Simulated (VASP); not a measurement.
Wanted: the native input for a VASP 6.6.1 run.

```
Task                   : single point
Functional             : LDA
Potentials or basis    : VASP PAW LDA potentials, release 64 (Co)
Cutoff                 : 520 eV
k mesh                 : 13 × 13 × 13
Occupations            : fermi-dirac, width 0.1 eV
Spin                   : no spin polarisation
Dipole correction      : no
Further INCAR settings : ALGO = Normal; EDIFF = 1e-06; NBANDS = 16
```

The structure of Co lies in POSCAR:

```
Co
1.0
    0.0000000000      2.2969432808      2.2969432808
    2.2969432808      0.0000000000      2.2969432808
    2.2969432808      2.2969432808      0.0000000000
Co
2
Direct
    0.1250000000      0.1250000000      0.1250000000
    0.8750000000      0.8750000000      0.8750000000
```

This cell differs from its parent crystal: volume scaled by 0.88.

These files were run (other wordings do the same):

INCAR

```
PREC = Accurate
ENCUT = 520
EDIFF = 1E-6
ISMEAR = -1
SIGMA = 0.1
LREAL = F
LASPH = T
NELM = 60
ALGO = Normal
ISIF = 2
LWAVE = F
LCHARG = T
GGA = CA
LELF = T
LVHAR = T
NBANDS = 16
```

KPOINTS

```
Automatic mesh
0
Gamma
  13 13 13
```

Potentials or basis: VASP PAW LDA potentials, release 64 (Co).

Launch:

```bash
$ cat potpaw_LDA.64/Co/POTCAR > POTCAR
$ mpirun -np 1 vasp_std > vasp.out
```

Results of the run:

```yaml
Pressure: 24.2 GPa
Band_gap_on_the_k_mesh: zero (band 9 reaches 9.28 eV, above the bottom of band 10 at 8.17 eV)
```

Caveat: the run has no spin polarisation.

Run time: 26 s on 1 thread of AMD EPYC 7R43 64-Core Processor (Zen 3) (shared host), peak memory 0.11 GiB.
